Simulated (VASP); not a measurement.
# InGa2As3 (Imm2) in VASP: notebook

Aim: see how the results for InGa2As3 move with the level of theory and the settings. Levels: PBE, r2SCAN. Tasks: single point.

Everything below comes from runs of VASP 6.6.1. Logs are shortened: lines on timing, memory, paths and dates and some standing lists are left out, and cuts for length are marked.

## Step 1: The cell of the first run

The structure is orthorhombic, space group Imm2 (No. 44). The conventional cell has a = 4.240 Å, b = 12.735 Å, c = 6.019 Å, α = 90.00°, β = 90.00°, γ = 90.00°. Within 3.3 Å of Ga (site symmetry m) lie 4 As at 2.54 to 2.56 Å. Within 3.4 Å of As (site symmetry m) lie 3 Ga at 2.54 to 2.56 Å and 1 In at 2.73 Å. Within 3.3 Å of As (site symmetry mm2) lie 2 Ga at 2.54 Å and 2 In at 2.70 Å. In (site symmetry mm2) has 4 As at 2.70 to 2.73 Å within 3.6 Å.

## Step 2: Single point, PBE (27.08 Å³/atom)

File INCAR:

```
PREC = Accurate ; ENCUT = 520
EDIFF = 1E-6 ; ISMEAR = -1
SIGMA = 0.02 ; LREAL = False
LASPH = True ; NELM = 80
ALGO = Normal ; ISIF = 2
LWAVE = False ; LCHARG = True
GGA = PE ; LELF = True
LVHAR = True ; NBANDS = 36
```

File KPOINTS:

```
regular mesh
0
Gamma
  6 6 6
```

File POSCAR:

```
InGa2As3
1.0
   -2.1198347480      6.3672612112      3.0093935858
    2.1198347480     -6.3672612112      3.0093935858
    2.1198347480      6.3672612112     -3.0093935858
Ga As In
2 3 1
Direct
    0.6695524255      1.0005259335      0.6690264920
    0.3314994416      0.0005259335      0.3309735080
    0.4369135668      0.2623498887      0.1745636781
    0.0877862106      0.2623498887      0.8254363219
    0.7238620150      0.2238620150      0.5000000000
    0.0003863405      0.0003863405      0.0000000000
```

Potentials or basis: VASP PAW PBE potentials, release 64 (Ga_d, As, In_d).

Launch:

```sh
> cat potpaw_PBE.64/Ga_d/POTCAR potpaw_PBE.64/As/POTCAR potpaw_PBE.64/In_d/POTCAR > POTCAR
> mpirun -np 1 vasp_std > vasp.out
```

OUTCAR:

```text
PREC = Accurate
   ENCUT = 520
   EDIFF = 1E-6
   ISMEAR = -1
   LREAL = False
   LASPH = True
   NELM = 80
   ISIF = 2
   GGA = PE

 ion  position               nearest neighbor table
   1  0.670  0.001  0.669-   5 2.54   4 2.54   3 2.56   3 2.56
   2  0.331  0.001  0.331-   5 2.54   3 2.54   4 2.56   4 2.56
   3  0.437  0.262  0.175-   2 2.54   1 2.56   1 2.56   6 2.73
   4  0.088  0.262  0.825-   1 2.54   2 2.56   2 2.56   6 2.73
   5  0.724  0.224  0.500-   2 2.54   1 2.54   6 2.70   6 2.70
   6  0.000  0.000  0.000-   5 2.70   5 2.70   3 2.73   4 2.73

  LATTYP: Found a body centered orthorhombic cell.
 ALAT       =     4.2396694960
 B/A-ratio  =     1.4196359356
 C/A-ratio  =     3.0036592320

  Lattice vectors:

 A1 = (  -2.1198347480,   6.3672612112,  -3.0093935858)
 A2 = (   2.1198347480,   6.3672612112,   3.0093935858)
 A3 = (   2.1198347480,  -6.3672612112,  -3.0093935858)

Analysis of symmetry for initial positions (statically):
=====================================================================
 Subroutine PRICEL returns:
 Original cell was already a primitive cell.

 Routine SETGRP: Setting up the symmetry group for a
 body centered orthorhombic supercell.

 Subroutine GETGRP returns: Found  4 space group operations
 (whereof  4 operations were pure point group operations)
 out of a pool of  8 trial point group operations.

The static configuration has the point symmetry C_2v.

Analysis of symmetry for dynamics (positions and initial velocities):
=====================================================================
 Subroutine PRICEL returns:
 Original cell was already a primitive cell.

 Routine SETGRP: Setting up the symmetry group for a
 body centered orthorhombic supercell.

 Subroutine GETGRP returns: Found  4 space group operations
 (whereof  4 operations were pure point group operations)
 out of a pool of  8 trial point group operations.

The dynamic configuration has the point symmetry C_2v.

 Subroutine INISYM returns: Found  4 space group operations
 (whereof  4 operations are pure point group operations),
 and found     1 'primitive' translations

----------------------------------------------------------------------------------------

                                     Primitive cell

  volume of cell :     162.4777

  direct lattice vectors                    reciprocal lattice vectors
    -2.119834748  6.367261211  3.009393586     0.000000000  0.078526698  0.166146430
     2.119834748 -6.367261211  3.009393586     0.235867442  0.000000000  0.166146430
     2.119834748  6.367261211 -3.009393586     0.235867442  0.078526698  0.000000000

  length of vectors
     7.354737551  7.354737551  7.354737551     0.183769090  0.288510115  0.248595842

  position of ions in fractional coordinates (direct lattice)
     0.669552426  0.000525934  0.669026492
     0.331499442  0.000525934  0.330973508
     0.436913567  0.262349889  0.174563678
     0.087786211  0.262349889  0.825436322
     0.723862015  0.223862015  0.500000000
     0.000386341  0.000386341  0.000000000

  ion indices of the primitive-cell ions
   primitive index   ion index
                 1           1
                 2           2
                 3           3
                 4           4
                 5           5
                 6           6

----------------------------------------------------------------------------------------

 KPOINTS: regular mesh

Automatic generation of k-mesh.
 Grid dimensions read from file:
 generate k-points for:    6    6    6

 Generating k-lattice:

  Cartesian coordinates                     Fractional coordinates (reciprocal lattice)
     0.000000000  0.013087783  0.027691072     0.166666667  0.000000000  0.000000000
     0.039311240  0.000000000  0.027691072     0.000000000  0.166666667  0.000000000
     0.039311240  0.013087783  0.000000000     0.000000000  0.000000000  0.166666667

  Length of vectors
     0.030628182  0.048085019  0.041432640

  Shift w.r.t. Gamma in fractional coordinates (k-lattice)
     0.000000000  0.000000000  0.000000000

 Subroutine IBZKPT returns following result:
 ===========================================

 Found     46 irreducible k-points:

 Following reciprocal coordinates:
            Coordinates               Weight
  0.000000  0.000000  0.000000      1.000000
  0.166667 -0.000000  0.000000      4.000000
  0.333333  0.000000  0.000000      4.000000
  0.500000  0.000000  0.000000      2.000000
  0.000000  0.166667  0.000000      4.000000
  0.166667  0.166667 -0.000000      8.000000
[... 16 lines left out ...]
 -0.166667  0.166667  0.166667      2.000000
  0.166667  0.333333  0.166667      4.000000
 [... further k-points ...]
   k-points           NKPTS =     46   k-points in BZ     NKDIM =     46   number of bands    NBANDS=     36
   number of dos      NEDOS =    301   number of ions     NIONS =      6
   total plane-waves  NPLWV = 175616
   dimension x,y,z NGX =    56 NGY =   56 NGZ =   56
   dimension x,y,z NGXF=   112 NGYF=  112 NGZF=  112
   ions per type =               2   3   1
   NGX,Y,Z   is equivalent  to a cutoff of  12.66, 12.66, 12.66 a.u.
   NGXF,Y,Z  is equivalent  to a cutoff of  25.32, 25.32, 25.32 a.u.
 SYSTEM =  unknown system
   PREC   = accura    normal or accurate (medium, high low for compatibility)
   ISTART =      0    job   : 0-new  1-cont  2-samecut
   ICHARG =      2    charge: 1-file 2-atom 10-const
   ISPIN  =      1    spin polarized calculation?
   LNONCOLLINEAR =      F non collinear calculations
   LSORBIT =      F    spin-orbit coupling
   LASPH  =      T    aspherical Exc in radial PAW
   ENCUT  =  520.0 eV  38.22 Ry    6.18 a.u.  13.67 13.67 13.67*2*pi/ulx,y,z
   NELM   =     80;   NELMIN=  2; NELMDL= -5     # of ELM steps
   EDIFF  = 0.1E-05   stopping-criterion for ELM
   LREAL  =      F    real-space projection
   EDIFFG = 0.1E-04   stopping-criterion for IOM
   NSW    =      0    number of steps for IOM
   IBRION =     -1    ionic relax: 0-MD 1-quasi-New 2-CG
   NFREE  =      0    steps in history (QN), initial steepest desc. (CG)
   ISIF   =      2    stress and relaxation
   ISYM   =      2    0-nonsym 1-usesym 2-fastsym
   POTIM  = 0.5000    time-step for ionic-motion
   TEBEG  =    0.0;   TEEND  =   0.0 temperature during run
   PSTRESS=    0.0 pullay stress
   NELECT =      54.0000    total number of electrons
   NUPDOWN=      -1.0000    fix difference up-down
   EMIN   =  10.00;   EMAX   =-10.00  energy-range for DOS
   EFERMI =   0.00;   METHOD = LEGACY
   ISMEAR =    -1;   SIGMA  =   0.02  broadening in eV -4-tet -1-fermi 0-gaus
   EFERMI_NEDOS =   21; number of points for ismear=-14 and -15
   IALGO  =     38    algorithm
   IMIX   =      4    mixing-type and parameters
     AMIX     =   0.40;   BMIX     =  1.00
     AMIX_MAG =   1.60;   BMIX_MAG =  1.00
  volume/ion in A,a.u.               =      27.08       182.74
  Fermi-wavevector in a.u.,A,eV,Ry     =   1.133987  2.142925 17.496102  1.285927
  Thomas-Fermi vector in A             =   2.270691
   LORBIT       =      0    0 simple, 1 ext, 2 COOP (PROOUT), +10 PAW based schemes
   GGA     = PE    functional components
   LHFCALC =     F    Hartree Fock is set to
   AEXX    =    0.0000 exact exchange contribution
   IVDW    =     0    specifies the selected vdW correction
   LEPSILON=     F    determine dielectric tensor
   LRPA    =     F    only Hartree local field effects (RPA)
 non-spin polarized calculation
  energy-cutoff  :      520.00
  volume of cell :      162.48
 maximum number of plane-waves:      4394
   NGX = 27   NGY = 27   NGZ = 27

 number of electron      54.0000011 magnetization

 Free energy of the ion-electron system (eV)
  ---------------------------------------------------
  ext. energy  EPLUGINS =         0.00000000
  ---------------------------------------------------
  free energy    TOTEN  =       -24.11699105 eV

  energy without entropy =      -24.11662747  energy(sigma->0) =      -24.11680926

 E-fermi :   3.2015     XC(G=0):  -8.9315

 val. band max:        3.1708757591   @ k =   0.1667  -0.1667   0.1667
 cond. band min:       3.2066119513   @ k =   0.0000   0.0000   0.0000
 fundamental gap:      0.0357361922
 Fermi energy:         3.2014880854

 k-point     1 :       0.0000    0.0000    0.0000
  band No.  band energies     occupation
      1     -11.5251      2.00000
      2     -11.5173      2.00000
      3     -11.4770      2.00000
      4     -11.4742      2.00000
      5     -11.4691      2.00000
      6     -11.4584      2.00000
[... 28 lines left out ...]
     35       8.6670      0.00000
     36       9.7329      0.00000

 k-point     2 :       0.1667   -0.0000    0.0000
  band No.  band energies     occupation
      1     -11.5236      2.00000
      2     -11.5168      2.00000
      3     -11.4772      2.00000
      4     -11.4732      2.00000
      5     -11.4715      2.00000
      6     -11.4597      2.00000
[... 28 lines left out ...]
     35       8.0068      0.00000
     36       8.9644      0.00000

 k-point     3 :       0.3333    0.0000    0.0000
  band No.  band energies     occupation
      1     -11.5215      2.00000
      2     -11.5133      2.00000
      3     -11.4834      2.00000
      4     -11.4726      2.00000
      5     -11.4705      2.00000
      6     -11.4630      2.00000
[... 28 lines left out ...]
     35       8.1604      0.00000
     36       8.1670      0.00000
[... 742 lines left out ...]
 k-point    23 :      -0.1667    0.1667    0.1667
  band No.  band energies     occupation
      1     -11.5266      2.00000
      2     -11.5232      2.00000
      3     -11.4892      2.00000
      4     -11.4688      2.00000
      5     -11.4621      2.00000
      6     -11.4571      2.00000
[... 28 lines left out ...]
     35       8.3876      0.00000
     36       9.4931      0.00000

 k-point    24 :       0.1667    0.3333    0.1667
  band No.  band energies     occupation
      1     -11.5233      2.00000
      2     -11.5202      2.00000
      3     -11.4989      2.00000
      4     -11.4685      2.00000
      5     -11.4636      2.00000
      6     -11.4570      2.00000
[... 28 lines left out ...]
     35       8.0943      0.00000
     36       8.8461      0.00000

 [... further k-points ...]

------------------------ aborting loop because EDIFF is reached ----------------------------------------

  FORCE on cell =-STRESS in cart. coord.  units (eV):
  Direction    XX          YY          ZZ          XY          YZ          ZX
  --------------------------------------------------------------------------------------
  -------------------------------------------------------------------------------------
  Total       -2.6730118     -2.7762378     -2.8038382      0.0000000      0.0000000      0.0000000
  in kB      -26.3583243    -27.3762272    -27.6483916      0.0000000      0.0000000      0.0000000
  external PRESSURE =     -27.1276477 kB  Pullay stress =       0.0000000 kB

 VOLUME and BASIS-vectors are now :
 -----------------------------------------------------------------------------
  energy-cutoff  :      520.00
  volume of cell :      162.48
      direct lattice vectors                 reciprocal lattice vectors
    -2.119834748  6.367261211  3.009393586     0.000000000  0.078526698  0.166146430
     2.119834748 -6.367261211  3.009393586     0.235867442  0.000000000  0.166146430
     2.119834748  6.367261211 -3.009393586     0.235867442  0.078526698  0.000000000

 POSITION                                       TOTAL-FORCE (eV/Angst)
 -----------------------------------------------------------------------------------
      0.00000      8.51973      0.00317         0.000000     -0.001131      0.022451
     -0.00000      4.21479      0.00317        -0.000000      0.001131      0.022451
      0.00000      2.22299      1.57903         0.000000     -0.014518     -0.027514
      2.11983      4.14428     -1.43037        -0.000000      0.014518     -0.027514
      0.00000      6.36726      1.34738        -0.000000     -0.000000      0.050364
      0.00000      0.00000      0.00233         0.000000      0.000000     -0.040240
 -----------------------------------------------------------------------------------
    total drift:                               -0.000002     -0.000006     -0.000445

  FREE ENERGIE OF THE ION-ELECTRON SYSTEM (eV)
  ---------------------------------------------------
  free  energy   TOTEN  =       -24.1169910486 eV

  energy  without entropy=      -24.1166274656  energy(sigma->0) =      -24.11680926
```

It took 13 min on 1 thread of Oxide Virtual Turin-like, shared host; peak memory 0.55 GiB.

Results:

```
Free energy            : -24.1170 eV
Pressure               : -2.7 GPa
Largest force          : 0.050 eV/Å
Band gap on the k mesh : 0.04 eV (least direct gap 0.06 eV)
```

Forces on the atoms (eV/Å):
```
Ga   0.000 -0.001  0.022
Ga   0.000  0.001  0.022
As   0.000 -0.015 -0.028
As   0.000  0.015 -0.028
As   0.000  0.000  0.050
In   0.000  0.000 -0.040
```

Stress tensor (GPa, compression positive):
```
-2.64  0.00  0.00
 0.00 -2.74  0.00
 0.00  0.00 -2.76
```

Caveat: semilocal functionals underestimate gaps, and a narrow one can read as zero; spin-orbit coupling is left out, which moves the levels of the heavy elements.

## Step 3: Single point, r2SCAN (23.07 Å³/atom)

This run uses another cell than the first one, of 23.07 Å³/atom.

File POSCAR:

```
InGa2As3
1.0
   -2.0086969549      6.0358903309      2.8542756848
    2.0086969549     -6.0358903309      2.8542756848
    2.0086969549      6.0358903309     -2.8542756848
Ga As In
2 3 1
Direct
    0.6695360981      1.0005095567      0.6690265414
    0.3314830153      0.0005095567      0.3309734586
    0.4375258999      0.2626395094      0.1748863905
    0.0877531189      0.2626395094      0.8251136095
    0.7230737424      0.2230737424      0.5000000000
    0.0006281254      0.0006281254      0.0000000000
```

File INCAR.step1:

```
ALGO = Normal ; EDIFF = 1E-4
ENCUT = 520 ; GGA = PE
ISMEAR = -1 ; LASPH = True
LCHARG = False ; LREAL = False
LWAVE = True ; NBANDS = 36
NELM = 60 ; PREC = Accurate
SIGMA = 0.02
```

File INCAR.step2:

```
ALGO = Normal ; EDIFF = 1E-6
ENCUT = 520 ; ISIF = 2
ISMEAR = -1 ; ISTART = 1
LASPH = True ; LCHARG = True
LELF = True ; LMIXTAU = True
LREAL = False ; LVHAR = True
LWAVE = False ; METAGGA = R2SCAN
NBANDS = 36 ; NELM = 60
PREC = Accurate ; SIGMA = 0.02
```

File KPOINTS:

```
k-points
0
Gamma
  6 6 6
```

Potentials or basis: VASP PAW PBE potentials, release 64 (Ga_d, As, In_d).

Launch:

```sh
> cat potpaw_PBE.64/Ga_d/POTCAR potpaw_PBE.64/As/POTCAR potpaw_PBE.64/In_d/POTCAR > POTCAR
> cp INCAR.step1 INCAR
> mpirun -np 1 vasp_std > vasp.out
> cp INCAR.step2 INCAR
> mpirun -np 1 vasp_std > vasp.out
```

It took 50 min on 1 thread of Oxide Virtual Turin-like, shared host; peak memory 0.54 GiB.

Results (log left out):

```yaml
Free_energy: -91.9611 eV
Pressure: 4.8 GPa
Largest_force: 0.071 eV/Å
Band_gap_on_the_k_mesh: 0.93 eV
```

Forces on the atoms (eV/Å):
```
Ga   0.000 -0.002 -0.035
Ga   0.000  0.002 -0.035
As   0.000  0.009  0.038
As   0.000 -0.009  0.038
As   0.000  0.000 -0.071
In   0.000  0.000  0.066
```

Levels at points of the mesh, in eV from the valence-band top:
| k point | band 25 | band 26 | band 27 | band 28 | band 29 | band 30 |
| --- | --- | --- | --- | --- | --- | --- |
| (0.00, 0.00, 0.00) | -0.10 | -0.08 | 0.00 | 0.93 | 2.14 | 2.98 |
| (0.50, 0.00, 0.00) | -1.74 | -1.22 | -0.94 | 1.38 | 2.56 | 3.08 |
| (0.00, 0.50, 0.00) | -2.61 | -1.26 | -1.23 | 1.40 | 3.74 | 4.03 |
| (0.50, 0.50, 0.00) | -2.86 | -2.16 | -2.13 | 1.61 | 1.99 | 3.55 |
| (0.50, 0.50, 0.50) | -1.97 | -0.80 | -0.34 | 1.55 | 1.97 | 2.62 |

Caveat: the cell stands under pressure; the PAW data sets were made with another functional, which shifts forces and pressure a little; spin-orbit coupling is left out, which moves the levels of the heavy elements. A k mesh can miss the band edges.

(Continued in part 2 of 2.)
